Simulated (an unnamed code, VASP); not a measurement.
**Al3GaN4: VASP beside the unnamed code**

```
Al N Ga
1.0
     3.17598    0.00000    0.00000
     0.00000    3.17598    0.00000
     0.00000    0.00000    8.96124
Al N Ga
3 4 1
Direct
  0.00000 0.00000 0.75377
  0.50000 0.50000 0.00000
  0.00000 0.00000 0.24623
  0.00000 0.50000 0.87677
  0.50000 0.00000 0.12323
  0.00000 0.50000 0.36780
  0.50000 0.00000 0.63220
  0.50000 0.50000 0.50000
```

Alike in both runs: task single point; functional r2SCAN; k mesh 6 × 6 × 4; no spin polarisation.

```csv
,VASP,unnamed code
version,VASP 6.6.1,unnamed code
potentials or method,"VASP PAW PBE potentials, release 64 (Al, N, Ga_d)","plane waves, PAW"
plane-wave cutoff (eV),520,500
occupations,"gaussian, width 0.01 eV",fixed
valence electrons in the cell,42,42
```

The unnamed code gave:

| Item | Value |
| --- | --- |
| gap on the k mesh at the Fermi level (eV) | 3.51 |
| pressure (GPa) | -10.8 |
| rms of the force components (eV/Å) | 0.006 |

Question: Which values does VASP return?

Answer: gap on the k mesh at the Fermi level (eV): 3.53; pressure (GPa): -10.8; rms of the force components (eV/Å): 0.025.

VASP's potentials were made for PBE, not for r2SCAN.

How long it took:

|  | VASP | unnamed code |
| --- | --- | --- |
| wall time | not given | 7.1 s |
| run on | 1 core | 2 threads |
| processor | Intel Xeon 6975P-C (Granite Rapids) | Arm Neoverse V2 |
| launch command | `mpirun -np 1 vasp_std > vasp.out` | `dft run input.yaml --threads 2 --pin off --max-ram 3686MiB --backend cpu --events-out ev --progress --plain --runs-dir out` |

Each time is that of a single run on a host shared with other jobs, which can slow it. A run may also have computed things that aren't shown. The unnamed code was a development build.
